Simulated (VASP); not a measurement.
# Ti (P6/mmm) in VASP: single point with LDA

Aim: the single point of Ti with LDA.

Everything below comes from runs of VASP 6.6.1. Logs are shortened: lines on timing, memory, paths and dates and some standing lists are left out, and cuts for length are marked.

## Step 1: The cell of the first run

It takes space group P6/mmm (No. 191, hexagonal). The conventional cell has a = 3.240 Å, b = 3.240 Å, c = 6.521 Å, α = 90.00°, β = 90.00°, γ = 120.00°. Within 4.3 Å of Ti (site symmetry 6/mmm) lie 6 Ti at 3.24 Å.

## Step 2: Single point, LDA

INCAR reads:

```
SYSTEM = Ti
PREC = Accurate ; ENCUT = 500
EDIFF = 1E-6 ; ISMEAR = 1
SIGMA = 0.1 ; LREAL = .FALSE.
LASPH = .TRUE. ; NELM = 120
ALGO = Normal ; ISIF = 2
LWAVE = .FALSE. ; LCHARG = .TRUE.
GGA = CA ; LELF = .TRUE.
LVHAR = .TRUE. ; NBANDS = 12
GGA_COMPAT = .FALSE.
```

KPOINTS reads:

```
Automatic mesh
0
G
  8 8 4
  0 0 0
```

POSCAR reads:

```
Ti
1.0
    3.2396540000      0.0000000000      0.0000000000
   -1.6198270000      2.8056230000      0.0000000000
    0.0000000000      0.0000000000      6.5207160000
Ti
1
Direct
    0.0000000000      0.0000000000      0.5000000000
```

Potentials or basis: VASP PAW LDA potentials, release 64 (Ti_sv).

Launch:

```bash
> cat potpaw_LDA.64/Ti_sv/POTCAR > POTCAR
> mpirun -np 1 vasp_std > vasp.out
```

OUTCAR:

```text
SYSTEM = Ti
   PREC = Accurate
   ENCUT = 500
   EDIFF = 1E-6
   ISMEAR = 1
   LREAL = .FALSE.
   LASPH = .TRUE.
   NELM = 120
   ISIF = 2
   GGA = CA

 ion  position               nearest neighbor table
   1  0.000  0.000  0.500-

  LATTYP: Found a hexagonal cell.
 ALAT       =     3.2396540000
 C/A-ratio  =     2.0127816119

  Lattice vectors:

 A1 = (   3.2396540000,   0.0000000000,   0.0000000000)
 A2 = (  -1.6198270000,   2.8056230000,   0.0000000000)
 A3 = (   0.0000000000,   0.0000000000,   6.5207160000)

Analysis of symmetry for initial positions (statically):
=====================================================================
 Subroutine PRICEL returns:
 Original cell was already a primitive cell.

 Routine SETGRP: Setting up the symmetry group for a
 hexagonal supercell.

 Subroutine GETGRP returns: Found 24 space group operations
 (whereof 24 operations were pure point group operations)
 out of a pool of 24 trial point group operations.

The static configuration has the point symmetry D_6h.

Analysis of symmetry for dynamics (positions and initial velocities):
=====================================================================
 Subroutine PRICEL returns:
 Original cell was already a primitive cell.

 Routine SETGRP: Setting up the symmetry group for a
 hexagonal supercell.

 Subroutine GETGRP returns: Found 24 space group operations
 (whereof 24 operations were pure point group operations)
 out of a pool of 24 trial point group operations.

The dynamic configuration has the point symmetry D_6h.

 Subroutine INISYM returns: Found 24 space group operations
 (whereof 24 operations are pure point group operations),
 and found     1 'primitive' translations

----------------------------------------------------------------------------------------

                                     Primitive cell

  volume of cell :      59.2684

  direct lattice vectors                    reciprocal lattice vectors
     3.239654000  0.000000000  0.000000000     0.308674939  0.178213538  0.000000000
    -1.619827000  2.805623000  0.000000000     0.000000000  0.356427075  0.000000000
     0.000000000  0.000000000  6.520716000     0.000000000  0.000000000  0.153357392

  length of vectors
     3.239654000  3.239654291  6.520716000     0.356427107  0.356427075  0.153357392

  position of ions in fractional coordinates (direct lattice)
     0.000000000  0.000000000  0.500000000

  ion indices of the primitive-cell ions
   primitive index   ion index
                 1           1

----------------------------------------------------------------------------------------

 KPOINTS: Automatic mesh

Automatic generation of k-mesh.
 Grid dimensions read from file:
 generate k-points for:    8    8    4

 Generating k-lattice:

  Cartesian coordinates                     Fractional coordinates (reciprocal lattice)
     0.038584367  0.022276692  0.000000000     0.125000000 -0.000000000  0.000000000
     0.000000000  0.044553384  0.000000000     0.000000000  0.125000000  0.000000000
     0.000000000  0.000000000  0.038339348     0.000000000  0.000000000  0.250000000

  Length of vectors
     0.044553388  0.044553384  0.038339348

  Shift w.r.t. Gamma in fractional coordinates (k-lattice)
     0.000000000  0.000000000  0.000000000

 Subroutine IBZKPT returns following result:
 ===========================================

 Found     30 irreducible k-points:

 Following reciprocal coordinates:
            Coordinates               Weight
  0.000000  0.000000  0.000000      1.000000
  0.125000 -0.000000  0.000000      6.000000
  0.250000 -0.000000  0.000000      6.000000
  0.375000 -0.000000  0.000000      6.000000
  0.500000 -0.000000  0.000000      3.000000
  0.125000  0.125000  0.000000      6.000000
[... 16 lines left out ...]
  0.250000 -0.000000  0.500000      6.000000
  0.375000 -0.000000  0.500000      6.000000
 [... further k-points ...]
   k-points           NKPTS =     30   k-points in BZ     NKDIM =     30   number of bands    NBANDS=     12
   number of dos      NEDOS =    301   number of ions     NIONS =      1
   total plane-waves  NPLWV =  27648
   dimension x,y,z NGX =    24 NGY =   24 NGZ =   48
   dimension x,y,z NGXF=    48 NGYF=   48 NGZF=   96
   ions per type =               1
   NGX,Y,Z   is equivalent  to a cutoff of  12.32, 12.32, 12.24 a.u.
   NGXF,Y,Z  is equivalent  to a cutoff of  24.63, 24.63, 24.48 a.u.
 SYSTEM =  Ti
   PREC   = accura    normal or accurate (medium, high low for compatibility)
   ISTART =      0    job   : 0-new  1-cont  2-samecut
   ICHARG =      2    charge: 1-file 2-atom 10-const
   ISPIN  =      1    spin polarized calculation?
   LNONCOLLINEAR =      F non collinear calculations
   LSORBIT =      F    spin-orbit coupling
   LASPH  =      T    aspherical Exc in radial PAW
   ENCUT  =  500.0 eV  36.75 Ry    6.06 a.u.   5.91  5.91 11.89*2*pi/ulx,y,z
   NELM   =    120;   NELMIN=  2; NELMDL= -5     # of ELM steps
   EDIFF  = 0.1E-05   stopping-criterion for ELM
   LREAL  =      F    real-space projection
   EDIFFG = 0.1E-04   stopping-criterion for IOM
   NSW    =      0    number of steps for IOM
   IBRION =     -1    ionic relax: 0-MD 1-quasi-New 2-CG
   NFREE  =      0    steps in history (QN), initial steepest desc. (CG)
   ISIF   =      2    stress and relaxation
   ISYM   =      2    0-nonsym 1-usesym 2-fastsym
   POTIM  = 0.5000    time-step for ionic-motion
   TEBEG  =    0.0;   TEEND  =   0.0 temperature during run
   PSTRESS=    0.0 pullay stress
   NELECT =      12.0000    total number of electrons
   NUPDOWN=      -1.0000    fix difference up-down
   EMIN   =  10.00;   EMAX   =-10.00  energy-range for DOS
   EFERMI =   0.00;   METHOD = LEGACY
   ISMEAR =     1;   SIGMA  =   0.10  broadening in eV -4-tet -1-fermi 0-gaus
   EFERMI_NEDOS =   21; number of points for ismear=-14 and -15
   IALGO  =     38    algorithm
   IMIX   =      4    mixing-type and parameters
     AMIX     =   0.40;   BMIX     =  1.00
     AMIX_MAG =   1.60;   BMIX_MAG =  1.00
  volume/ion in A,a.u.               =      59.27       399.96
  Fermi-wavevector in a.u.,A,eV,Ry     =   0.961304  1.816602 12.573222  0.924106
  Thomas-Fermi vector in A             =   2.090664
   LORBIT       =      0    0 simple, 1 ext, 2 COOP (PROOUT), +10 PAW based schemes
   GGA     = CA    functional components
   LHFCALC =     F    Hartree Fock is set to
   AEXX    =    0.0000 exact exchange contribution
   IVDW    =     0    specifies the selected vdW correction
   LEPSILON=     F    determine dielectric tensor
   LRPA    =     F    only Hartree local field effects (RPA)
 non-spin polarized calculation
 Methfessel and Paxton  Order N= 1 SIGMA  =   0.10
  energy-cutoff  :      500.00
  volume of cell :       59.27
 maximum number of plane-waves:      1523
 NGX is ok and might be reduce to    24
   NGX = 11   NGY = 11   NGZ = 23

 number of electron      11.9999998 magnetization

 Free energy of the ion-electron system (eV)
  ---------------------------------------------------
  ext. energy  EPLUGINS =         0.00000000
  ---------------------------------------------------
  free energy    TOTEN  =        -5.36895430 eV

  energy without entropy =       -5.36327204  energy(sigma->0) =       -5.36706021

 E-fermi :  -0.1119     XC(G=0):  -6.2727

 val. band max:       -0.1195850748   @ k =   0.2500   0.1250   0.5000
 cond. band min:      -0.0906084468   @ k =   0.3750   0.2500   0.5000
 fundamental gap:      0.0289766279
 Fermi energy:        -0.1119128333

 k-point     1 :       0.0000    0.0000    0.0000
  band No.  band energies     occupation
      1     -56.8635      2.00000
      2     -33.6552      2.00000
      3     -33.2904      2.00000
      4     -33.2904      2.00000
      5      -3.6898      2.00000
      6      -0.3267      2.00962
      7       0.5477     -0.00000
      8       0.5477     -0.00000
      9       0.9405     -0.00000
     10       1.3665     -0.00000
     11       1.3665     -0.00000
     12       3.9019      0.00000

 k-point     2 :       0.1250   -0.0000    0.0000
  band No.  band energies     occupation
      1     -56.8603      2.00000
      2     -33.6519      2.00000
      3     -33.3160      2.00000
      4     -33.2966      2.00000
      5      -3.3412      2.00000
      6      -0.1862      1.94821
      7       0.3808     -0.00000
      8       0.4501     -0.00000
      9       0.7401     -0.00000
     10       1.3222     -0.00000
     11       2.0681      0.00000
     12       4.1074      0.00000

 k-point     3 :       0.2500   -0.0000    0.0000
  band No.  band energies     occupation
      1     -56.8528      2.00000
      2     -33.6439      2.00000
      3     -33.3774      2.00000
      4     -33.3114      2.00000
      5      -2.3923      2.00000
      6      -0.0222     -0.02165
      7      -0.0210     -0.02603
      8       0.2637     -0.00000
      9       1.2171     -0.00000
     10       1.2483     -0.00000
     11       3.1939      0.00000
     12       4.7542      0.00000
[... 286 lines left out ...]
 k-point    23 :       0.2500   -0.0000    0.5000
  band No.  band energies     occupation
      1     -56.8529      2.00000
      2     -33.6439      2.00000
      3     -33.3774      2.00000
      4     -33.3114      2.00000
      5      -2.3109      2.00000
      6      -0.2081      2.04132
      7       0.0477     -0.04653
      8       0.3753     -0.00000
      9       1.2161     -0.00000
     10       1.2484     -0.00000
     11       2.1980      0.00000
     12       7.6499      0.00000

 k-point    24 :       0.3750   -0.0000    0.5000
  band No.  band energies     occupation
      1     -56.8454      2.00000
      2     -33.6360      2.00000
      3     -33.4383      2.00000
      4     -33.3262      2.00000
      5      -1.3964      2.00000
      6      -0.3774      2.00113
      7       0.3251     -0.00000
      8       0.6774     -0.00000
      9       1.1132     -0.00000
     10       1.8402     -0.00000
     11       3.4305      0.00000
     12       6.3616      0.00000

 [... further k-points ...]
[... 5 lines left out ...]
  --------------------------------------------------------------------------------------
  -------------------------------------------------------------------------------------
  Total       -4.4324594     -4.4324605     -0.3141017      0.0000000      0.0000000      0.0000000
  in kB     -119.8207737   -119.8208024     -8.4909760      0.0000000      0.0000000      0.0000000
  external PRESSURE =     -82.7108507 kB  Pullay stress =       0.0000000 kB

 VOLUME and BASIS-vectors are now :
 -----------------------------------------------------------------------------
  energy-cutoff  :      500.00
  volume of cell :       59.27
      direct lattice vectors                 reciprocal lattice vectors
     3.239654000  0.000000000  0.000000000     0.308674939  0.178213538  0.000000000
    -1.619827000  2.805623000  0.000000000     0.000000000  0.356427075  0.000000000
     0.000000000  0.000000000  6.520716000     0.000000000  0.000000000  0.153357392

 POSITION                                       TOTAL-FORCE (eV/Angst)
 -----------------------------------------------------------------------------------
      0.00000      0.00000      3.26036         0.000000      0.000000      0.000000
 -----------------------------------------------------------------------------------
    total drift:                                0.000000     -0.000000      0.000000

  FREE ENERGIE OF THE ION-ELECTRON SYSTEM (eV)
  ---------------------------------------------------
  free  energy   TOTEN  =        -5.3689542954 eV

  energy  without entropy=       -5.3632720369  energy(sigma->0) =       -5.36706021
```

Wall time 28 s (1 thread of AMD EPYC 7R43 (Zen 3), shared host); peak memory 0.11 GiB.

What came out:

```
Free energy            : -5.3690 eV
Pressure               : -8.3 GPa
Band gap on the k mesh : zero (band 6 reaches 0.06 eV, above the bottom of band 7 at -0.20 eV)
```

Stress tensor (GPa, compression positive):
```
-11.98   0.00   0.00
  0.00 -11.98   0.00
  0.00   0.00  -0.85
```

Levels at points of the mesh, in eV from the Fermi level:
| k point | band 4 | band 5 | band 6 | band 7 | band 8 | band 9 |
| --- | --- | --- | --- | --- | --- | --- |
| (0.00, 0.00, 0.00) | -33.18 | -3.58 | -0.21 | 0.66 | 0.66 | 1.05 |
| (0.50, 0.00, 0.00) | -33.22 | -1.14 | -0.30 | 0.80 | 1.18 | 1.27 |
| (0.00, 0.00, 0.50) | -33.18 | -3.50 | 0.07 | 0.08 | 0.66 | 0.66 |
| (0.50, 0.00, 0.50) | -33.22 | -1.13 | -0.34 | 0.87 | 1.18 | 1.36 |
